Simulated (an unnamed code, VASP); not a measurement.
**W: VASP beside the unnamed code**

POSCAR

```
W
1.0
    3.1684010702      0.0000000000      0.0000000000
    0.0000000000      3.1684010702      0.0000000000
    0.0000000000      0.0000000000      3.1684010702
W
2
Direct
    0.0000000000      0.0000000000      0.0000000000
    0.5000000000      0.5000000000      0.5000000000
```

File INCAR.step1:

```
PREC = Accurate ; ENCUT = 520
ISMEAR = 0 ; SIGMA = 0.1
LREAL = F ; LASPH = T
NELM = 80 ; NBANDS = 21
GGA = PE ; ALGO = Normal
EDIFF = 1E-4 ; LWAVE = T
LCHARG = F
```

INCAR.step2

```
PREC = Accurate ; ENCUT = 520
EDIFF = 1E-6 ; ISMEAR = 0
SIGMA = 0.1 ; LREAL = F
LASPH = T ; NELM = 80
ALGO = Normal ; ISIF = 2
LWAVE = F ; LCHARG = T
METAGGA = R2SCAN ; LMIXTAU = T
LELF = T ; LVHAR = T
NBANDS = 21 ; ISTART = 1
```

The input KPOINTS:

```
regular mesh
0
Gamma
  16 16 16
```

Input for the unnamed code:

```yaml
crystal:
  lattice:
    - [3.1684010704, 0.0, 0.0]
    - [0.0, 3.1684010704, 0.0]
    - [0.0, 0.0, 3.1684010704]
  atoms:
    - { symbol: W, position: [0.0, 0.0, 0.0] }
    - { symbol: W, position: [0.5, 0.5, 0.5] }
basis:
  ecutwfc: 500
kpoints:
  mp_grid: { grid: [16, 16, 16] }
hamiltonian:
  xc: r2scan
scf:
  occupations: { method: gaussian, width: 0.1 }
output:
  forces: true
  stress: true
  eigenvalues: true
```

Alike in both runs: task single point; functional r2SCAN; k mesh 16 × 16 × 16; occupations gaussian, width 0.1 eV; no spin polarisation.

```csv
,VASP,unnamed code
version,VASP 6.6.1,unnamed code
potentials or method,"VASP PAW PBE potentials, release 64 (W_sv)","scalar-relativistic, plane waves, PAW"
plane-wave cutoff (eV),520,500
valence electrons in the cell,28,28
```

VASP gave:

- gap on the k mesh at the Fermi level (eV): none
- pressure (GPa): 1.4

Task: What did the unnamed code give for the same quantities?

Result: gap on the k mesh at the Fermi level (eV): none; pressure (GPa): 0.2.

VASP's potentials were made for PBE, not for r2SCAN. A gap of «none» marks a metal or a gap that the smearing closes.

Neither program's run includes spin-orbit coupling.

How long it took:

- unnamed code: 16 s of wall time on 1 thread of an Intel Xeon at 2.5 GHz (Skylake/Cascade Lake), started by `dft run input.yaml --threads 1 --pin off --max-ram 2560MiB --backend cpu --events-out ev --progress --plain --runs-dir out`.

Each run was timed once on a shared host, so it is rough. A run may also have computed things that aren't shown. The unnamed code was a development build.
